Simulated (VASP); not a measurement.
CdSe, 2 atoms in the cell. It takes space group F-43m (No. 216, cubic). The conventional cell has a = 6.141 Å, b = 6.141 Å, c = 6.141 Å, α = 90.00°, β = 90.00°, γ = 90.00°. Cd (site symmetry -43m) has 4 Se at 2.66 Å within 3.5 Å. Se (site symmetry -43m) has 4 Cd at 2.66 Å within 3.5 Å. 

```yaml
Program: VASP 6.6.1
Task: single point
Functional: PBE
Dispersion: D3(BJ)
Potentials_or_basis: VASP PAW PBE potentials, release 64 (Cd, Se)
Cutoff: 500 eV
k_mesh: 6 × 6 × 6
Occupations: gaussian, width 0.1 eV
Spin: no spin polarisation
Dipole_correction: no
Further_INCAR_settings: ALGO = Normal; EDIFF = 1e-06; NBANDS = 16
```

Potentials or basis: VASP PAW PBE potentials, release 64 (Cd, Se).

Launch:

```sh
$ cat potpaw_PBE.64/Cd/POTCAR potpaw_PBE.64/Se/POTCAR > POTCAR
$ mpirun -np 1 vasp_std > vasp.out
```

Hardware: 1 thread of Intel Xeon 8481C, on a shared host.

Problem. How long does it take, and how much memory?

Solution. It took 9.9 s on 1 thread of Intel Xeon 8481C (shared host), peak memory 0.19 GiB. Counts: scf iterations 12, k points 16.
